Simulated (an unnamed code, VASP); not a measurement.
C: VASP beside the unnamed code

Contents of INCAR:

```
SYSTEM = C
  PREC = Accurate
  ENCUT = 600
  EDIFF = 1E-6
  ISMEAR = 0
  SIGMA = 0.01
  LREAL = .FALSE.
  LASPH = .TRUE.
  NELM = 100
  ALGO = Normal
  ISIF = 3
  LWAVE = .FALSE.
  LCHARG = .FALSE.
  GGA = PE
  IBRION = 2
  NSW = 100
  EDIFFG = -0.005
```

KPOINTS

```
regular mesh
0
G
  18 18 18
  0 0 0
```

File POSCAR:

```
C
1.0
    1.2334206865      0.7121157654      3.8619257882
   -1.2334206865      0.7121157654      3.8619257882
    0.0000000000     -1.4242315308      3.8619257882
C
2
Direct
    0.1666296285      0.1666296285      0.1666296285
    0.8333703715      0.8333703715      0.8333703715
```

Input for the unnamed code:

```yaml
crystal:
  lattice:
    - [1.2334206865, 0.7121157654, 3.8619257882]
    - [-1.2334206865, 0.7121157654, 3.8619257882]
    - [0.0, -1.4242315308, 3.8619257882]
  atoms:
    - { symbol: C, position: [0.1666296285, 0.1666296285, 0.1666296285] }
    - { symbol: C, position: [0.8333703715, 0.8333703715, 0.8333703715] }
basis:
  ecutwfc: 420
kpoints:
  mp_grid: { grid: [18, 18, 18] }
hamiltonian:
  xc: pbe
scf:
  occupations: { method: gaussian, width: 0.01 }
output:
  forces: true
  stress: true
  eigenvalues: true
relax:
  adjacent_minimum: "off"
  f_tol: 0.005
  max_steps: 80
  cell: { stress_tol: 0.05 }
```

Alike in both runs: task relaxation of cell and atoms; functional PBE; k mesh 18 × 18 × 18; occupations gaussian, width 0.01 eV; no spin polarisation.

|  | VASP | unnamed code |
| --- | --- | --- |
| version | VASP 6.6.1 | unnamed code |
| potentials or method | VASP PAW PBE potentials, release 64 (C) | scalar-relativistic, plane waves, PAW |
| plane-wave cutoff (eV) | 600 | 420 |
| valence electrons in the cell | 8 | 8 |

```csv
,VASP,unnamed code,unnamed code less VASP
"gap on the k mesh at the Fermi level, each at its own relaxed structure (eV)",0.23,0.14,-0.087
relaxed volume (Å³/atom),10.40,11.09,+0.688
relaxed length of the cell vector where the two differ most in proportion (Å),4.197,4.445,+0.2475
```

One of these differences is far larger than is usual between the two programs; its cause wasn't traced.

Run times:

|  | VASP | unnamed code |
| --- | --- | --- |
| wall time | not given | 117 s |
| run on | 1 core | 1 thread |
| processor | Intel Xeon 6975P-C (Granite Rapids) | Arm Neoverse V2 |
| launch command | `mpirun -np 1 vasp_std > vasp.out` | `dft run input.yaml --threads 1 --pin off --max-ram 3072MiB --backend cpu --events-out ev --progress --plain --runs-dir out` |

Each run was timed once on a host shared with other jobs, which can slow it. The unnamed code's time covers its whole relaxation, of 18 steps. The unnamed code was a development build.
